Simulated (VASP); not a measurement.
# H6Os (P4/mmm) in VASP: single point with PBE

Aim: the single point of H6Os with PBE.

All numbers are computed with VASP 6.6.1; they aren't measurements. Logs are shortened: lines on timing, memory, paths and dates and some standing lists are left out, and cuts for length are marked.

### Step 1. The cell of the first run

The structure is tetragonal, space group P4/mmm (No. 123). The conventional cell has a = 3.838 Å, b = 3.838 Å, c = 2.562 Å, α = 90.00°, β = 90.00°, γ = 90.00°. H (site symmetry m2m) has 2 H at 1.38 Å and 1 Os at 1.74 Å within 1.8 Å. Within 2.6 Å of H (site symmetry mmm) lie 10 H at 1.90 to 2.56 Å and 4 Os at 2.31 Å. Within 2.4 Å of Os (site symmetry 4/mmm) lie 12 H at 1.74 to 2.31 Å.

The cell was generated, and may not be a known phase.

### Step 2. Single point, PBE

File INCAR:

```
PREC = Accurate
ENCUT = 1230
EDIFF = 1E-6
ISMEAR = 0
SIGMA = 0.1
LREAL = False
LASPH = True
NELM = 120
ALGO = Normal
ISIF = 2
LWAVE = False
LCHARG = False
GGA = PE
NBANDS = 20
GGA_COMPAT = False
```

File KPOINTS:

```
regular mesh
0
Gamma
  4 4 6
```

File POSCAR:

```
H6Os
1.0
    3.8381267361      0.0000000000      0.0000000000
    0.0000000000      3.8381267361      0.0000000000
    0.0000000000      0.0000000000      2.5621163444
H Os
6 1
Direct
    0.3197691125      0.3197691125      0.5000000000
    0.6802308875      0.6802308875      0.5000000000
    0.6802308875      0.3197691125      0.5000000000
    0.3197691125      0.6802308875      0.5000000000
    0.0000000000      0.5000000000      0.0000000000
    0.5000000000      0.0000000000      0.0000000000
    0.0000000000      0.0000000000      0.5000000000
```

Potentials or basis: VASP PAW PBE potentials, release 64 (H_h, Os_sv_GW).

The run is started by

```
$ cat potpaw_PBE.64/H_h/POTCAR potpaw_PBE.64/Os_sv_GW/POTCAR > POTCAR
$ mpirun -np 1 vasp_std > vasp.out
```

OUTCAR:

```text
PREC = Accurate
   ENCUT = 1230
   EDIFF = 1E-6
   ISMEAR = 0
   LREAL = False
   LASPH = True
   NELM = 120
   ISIF = 2
   GGA = PE

 ion  position               nearest neighbor table
   1  0.320  0.320  0.500-   7 1.74
   2  0.680  0.680  0.500-   7 1.74
   3  0.680  0.320  0.500-   7 1.74
   4  0.320  0.680  0.500-   7 1.74
   5  0.000  0.500  0.000-
   6  0.500  0.000  0.000-
   7  0.000  0.000  0.500-   1 1.74   2 1.74   3 1.74   4 1.74

  LATTYP: Found a simple tetragonal cell.
 ALAT       =     3.8381267361
 C/A-ratio  =     0.6675434452

  Lattice vectors:

 A1 = (   3.8381267361,   0.0000000000,   0.0000000000)
 A2 = (   0.0000000000,   3.8381267361,   0.0000000000)
 A3 = (   0.0000000000,   0.0000000000,   2.5621163444)

Analysis of symmetry for initial positions (statically):
=====================================================================
 Subroutine PRICEL returns:
 Original cell was already a primitive cell.

 Routine SETGRP: Setting up the symmetry group for a
 simple tetragonal supercell.

 Subroutine GETGRP returns: Found 16 space group operations
 (whereof 16 operations were pure point group operations)
 out of a pool of 16 trial point group operations.

The static configuration has the point symmetry D_4h.

Analysis of symmetry for dynamics (positions and initial velocities):
=====================================================================
 Subroutine PRICEL returns:
 Original cell was already a primitive cell.

 Routine SETGRP: Setting up the symmetry group for a
 simple tetragonal supercell.

 Subroutine GETGRP returns: Found 16 space group operations
 (whereof 16 operations were pure point group operations)
 out of a pool of 16 trial point group operations.

The dynamic configuration has the point symmetry D_4h.

 Subroutine INISYM returns: Found 16 space group operations
 (whereof 16 operations are pure point group operations),
 and found     1 'primitive' translations

----------------------------------------------------------------------------------------

                                     Primitive cell

  volume of cell :      37.7431

  direct lattice vectors                    reciprocal lattice vectors
     3.838126736  0.000000000  0.000000000     0.260543768  0.000000000  0.000000000
     0.000000000  3.838126736  0.000000000     0.000000000  0.260543768  0.000000000
     0.000000000  0.000000000  2.562116344     0.000000000  0.000000000  0.390302338

  length of vectors
     3.838126736  3.838126736  2.562116344     0.260543768  0.260543768  0.390302338

  position of ions in fractional coordinates (direct lattice)
     0.319769112  0.319769112  0.500000000
     0.680230888  0.680230888  0.500000000
     0.680230888  0.319769112  0.500000000
     0.319769112  0.680230888  0.500000000
     0.000000000  0.500000000  0.000000000
     0.500000000  0.000000000  0.000000000
     0.000000000  0.000000000  0.500000000

  ion indices of the primitive-cell ions
   primitive index   ion index
                 1           1
                 2           2
                 3           3
                 4           4
                 5           5
                 6           6
                 7           7

----------------------------------------------------------------------------------------

 KPOINTS: regular mesh

Automatic generation of k-mesh.
 Grid dimensions read from file:
 generate k-points for:    4    4    6

 Generating k-lattice:

  Cartesian coordinates                     Fractional coordinates (reciprocal lattice)
     0.065135942  0.000000000  0.000000000     0.250000000  0.000000000  0.000000000
     0.000000000  0.065135942  0.000000000     0.000000000  0.250000000  0.000000000
     0.000000000  0.000000000  0.065050390     0.000000000  0.000000000  0.166666667

  Length of vectors
     0.065135942  0.065135942  0.065050390

  Shift w.r.t. Gamma in fractional coordinates (k-lattice)
     0.000000000  0.000000000  0.000000000

 Subroutine IBZKPT returns following result:
 ===========================================

 Found     24 irreducible k-points:

 Following reciprocal coordinates:
            Coordinates               Weight
  0.000000  0.000000  0.000000      1.000000
  0.250000  0.000000  0.000000      4.000000
  0.500000  0.000000  0.000000      2.000000
  0.250000  0.250000  0.000000      4.000000
  0.500000  0.250000  0.000000      4.000000
  0.500000  0.500000  0.000000      1.000000
[... 16 lines left out ...]
  0.500000  0.250000  0.500000      4.000000
  0.500000  0.500000  0.500000      1.000000
   k-points           NKPTS =     24   k-points in BZ     NKDIM =     24   number of bands    NBANDS=     20
   number of dos      NEDOS =    301   number of ions     NIONS =      7
   total plane-waves  NPLWV =  69120
   dimension x,y,z NGX =    48 NGY =   48 NGZ =   30
   dimension x,y,z NGXF=    96 NGYF=   96 NGZF=   60
   ions per type =               6   1
   NGX,Y,Z   is equivalent  to a cutoff of  20.79, 20.79, 19.47 a.u.
   NGXF,Y,Z  is equivalent  to a cutoff of  41.58, 41.58, 38.93 a.u.
 SYSTEM =  unknown system
   PREC   = accura    normal or accurate (medium, high low for compatibility)
   ISTART =      0    job   : 0-new  1-cont  2-samecut
   ICHARG =      2    charge: 1-file 2-atom 10-const
   ISPIN  =      1    spin polarized calculation?
   LNONCOLLINEAR =      F non collinear calculations
   LSORBIT =      F    spin-orbit coupling
   LASPH  =      T    aspherical Exc in radial PAW
   ENCUT  = 1230.0 eV  90.40 Ry    9.51 a.u.  10.98 10.98  7.33*2*pi/ulx,y,z
   NELM   =    120;   NELMIN=  2; NELMDL= -5     # of ELM steps
   EDIFF  = 0.1E-05   stopping-criterion for ELM
   LREAL  =      F    real-space projection
   EDIFFG = 0.1E-04   stopping-criterion for IOM
   NSW    =      0    number of steps for IOM
   IBRION =     -1    ionic relax: 0-MD 1-quasi-New 2-CG
   NFREE  =      0    steps in history (QN), initial steepest desc. (CG)
   ISIF   =      2    stress and relaxation
   ISYM   =      2    0-nonsym 1-usesym 2-fastsym
   POTIM  = 0.5000    time-step for ionic-motion
   TEBEG  =    0.0;   TEEND  =   0.0 temperature during run
   PSTRESS=    0.0 pullay stress
   NELECT =      22.0000    total number of electrons
   NUPDOWN=      -1.0000    fix difference up-down
   EMIN   =  10.00;   EMAX   =-10.00  energy-range for DOS
   EFERMI =   0.00;   METHOD = LEGACY
   ISMEAR =     0;   SIGMA  =   0.10  broadening in eV -4-tet -1-fermi 0-gaus
   EFERMI_NEDOS =   21; number of points for ismear=-14 and -15
   IALGO  =     38    algorithm
   IMIX   =      4    mixing-type and parameters
     AMIX     =   0.40;   BMIX     =  1.00
     AMIX_MAG =   1.60;   BMIX_MAG =  1.00
  volume/ion in A,a.u.               =       5.39        36.39
  Fermi-wavevector in a.u.,A,eV,Ry     =   1.367529  2.584255 25.444742  1.870136
  Thomas-Fermi vector in A             =   2.493574
   LORBIT       =      0    0 simple, 1 ext, 2 COOP (PROOUT), +10 PAW based schemes
   GGA     = PE    functional components
   LHFCALC =     F    Hartree Fock is set to
   AEXX    =    0.0000 exact exchange contribution
   IVDW    =     0    specifies the selected vdW correction
   LEPSILON=     F    determine dielectric tensor
   LRPA    =     F    only Hartree local field effects (RPA)
 non-spin polarized calculation
 Gauss-broadening in eV      SIGMA  =   0.10
  energy-cutoff  :     1230.00
  volume of cell :       37.74
 maximum number of plane-waves:      3720
 NGX is ok and might be reduce to    48

 number of electron      22.0000000 magnetization

 Free energy of the ion-electron system (eV)
  ---------------------------------------------------
  ext. energy  EPLUGINS =         0.00000000
  ---------------------------------------------------
  free energy    TOTEN  =       -26.70569554 eV

  energy without entropy =      -26.69502975  energy(sigma->0) =      -26.70036264

 E-fermi :   5.0957     XC(G=0): -11.5234

 val. band max:        5.0416342614   @ k =   0.2500   0.2500   0.3333
 cond. band min:       5.1070861011   @ k =   0.2500   0.2500   0.1667
 fundamental gap:      0.0654518398
 Fermi energy:         5.0957407500

 k-point     1 :       0.0000    0.0000    0.0000
  band No.  band energies     occupation
      1     -81.0272      2.00000
      2     -40.3795      2.00000
      3     -40.3795      2.00000
      4     -39.9907      2.00000
      5      -7.2670      2.00000
      6      -0.8666      2.00000
[... 12 lines left out ...]
     19      19.0794      0.00000
     20      23.2015      0.00000

 k-point     2 :       0.2500    0.0000    0.0000
  band No.  band energies     occupation
      1     -81.0272      2.00000
      2     -40.3863      2.00000
      3     -40.3788      2.00000
      4     -39.9905      2.00000
      5      -6.5481      2.00000
      6      -1.9664      2.00000
[... 12 lines left out ...]
     19      19.6907      0.00000
     20      20.0430      0.00000

 k-point     3 :       0.5000    0.0000    0.0000
  band No.  band energies     occupation
      1     -81.0271      2.00000
      2     -40.3932      2.00000
      3     -40.3781      2.00000
      4     -39.9903      2.00000
      5      -4.6803      2.00000
      6      -4.4280      2.00000
[... 12 lines left out ...]
     19      19.2921      0.00000
     20      21.8825      0.00000

 k-point     4 :       0.2500    0.2500    0.0000
  band No.  band energies     occupation
      1     -81.0271      2.00000
      2     -40.3857      2.00000
      3     -40.3855      2.00000
      4     -39.9903      2.00000
      5      -5.8962      2.00000
      6      -1.8984      2.00000
[... 429 lines left out ...]
 k-point    23 :       0.5000    0.2500    0.5000
  band No.  band energies     occupation
      1     -80.9601      2.00000
      2     -40.9252      2.00000
      3     -40.2882      2.00000
      4     -40.2822      2.00000
      5      -2.2538      2.00000
      6      -0.9977      2.00000
[... 12 lines left out ...]
     19      19.6103      0.00000
     20      20.6000      0.00000

 k-point    24 :       0.5000    0.5000    0.5000
  band No.  band energies     occupation
      1     -80.9600      2.00000
      2     -40.9244      2.00000
      3     -40.2875      2.00000
      4     -40.2875      2.00000
      5      -2.6822      2.00000
      6      -0.8660      2.00000
[... 12 lines left out ...]
     19      19.2499      0.00000
     20      23.1867      0.00000

------------------------ aborting loop because EDIFF is reached ----------------------------------------

  FORCE on cell =-STRESS in cart. coord.  units (eV):
  Direction    XX          YY          ZZ          XY          YZ          ZX
  --------------------------------------------------------------------------------------
  -------------------------------------------------------------------------------------
  Total        0.0535229      0.0535229      0.0510071      0.0000000     -0.0000000      0.0000000
  in kB        2.2720220      2.2720220      2.1652298      0.0000000     -0.0000000      0.0000000
  external PRESSURE =       2.2364246 kB  Pullay stress =       0.0000000 kB

 VOLUME and BASIS-vectors are now :
 -----------------------------------------------------------------------------
  energy-cutoff  :     1230.00
  volume of cell :       37.74
      direct lattice vectors                 reciprocal lattice vectors
     3.838126736  0.000000000  0.000000000     0.260543768  0.000000000  0.000000000
     0.000000000  3.838126736  0.000000000     0.000000000  0.260543768  0.000000000
     0.000000000  0.000000000  2.562116344     0.000000000  0.000000000  0.390302338

 POSITION                                       TOTAL-FORCE (eV/Angst)
 -----------------------------------------------------------------------------------
      1.22731      1.22731      1.28106         0.004529      0.004529      0.000000
      2.61081      2.61081      1.28106        -0.004529     -0.004529     -0.000000
      2.61081      1.22731      1.28106        -0.004529      0.004529     -0.000000
      1.22731      2.61081      1.28106         0.004529     -0.004529      0.000000
      0.00000      1.91906      0.00000        -0.000000     -0.000000      0.000000
      1.91906      0.00000      0.00000        -0.000000     -0.000000      0.000000
      0.00000      0.00000      1.28106        -0.000000     -0.000000      0.000000
 -----------------------------------------------------------------------------------
    total drift:                                0.000000     -0.000000     -0.000000

  FREE ENERGIE OF THE ION-ELECTRON SYSTEM (eV)
  ---------------------------------------------------
  free  energy   TOTEN  =       -26.7056955395 eV

  energy  without entropy=      -26.6950297453  energy(sigma->0) =      -26.70036264
```

It took 63 s on 1 thread of Intel Xeon Platinum 8259CL at 2.50GHz (Skylake/Cascade Lake), shared host; peak memory 0.29 GiB.

Results:

| Property | Result |
| --- | --- |
| Free energy | -26.7057 eV |
| Pressure | 0.2 GPa |
| Largest force | 0.006 eV/Å |
| Band gap on the k mesh | zero (bands 11 and 12 overlap by 1.42 eV) |

Forces on the atoms (eV/Å):
```
H    0.005  0.005  0.000
H   -0.005 -0.005  0.000
H   -0.005  0.005  0.000
H    0.005 -0.005  0.000
H    0.000  0.000  0.000
H    0.000  0.000  0.000
Os   0.000  0.000  0.000
```

Caveat: the k points lie up to 0.41 Å⁻¹ apart, too coarse for converged energies and pressures of a metal; spin-orbit coupling is left out, which moves the levels of the heavy elements.

The gap in the log of VASP goes by the Fermi energy; the results here count the filled bands.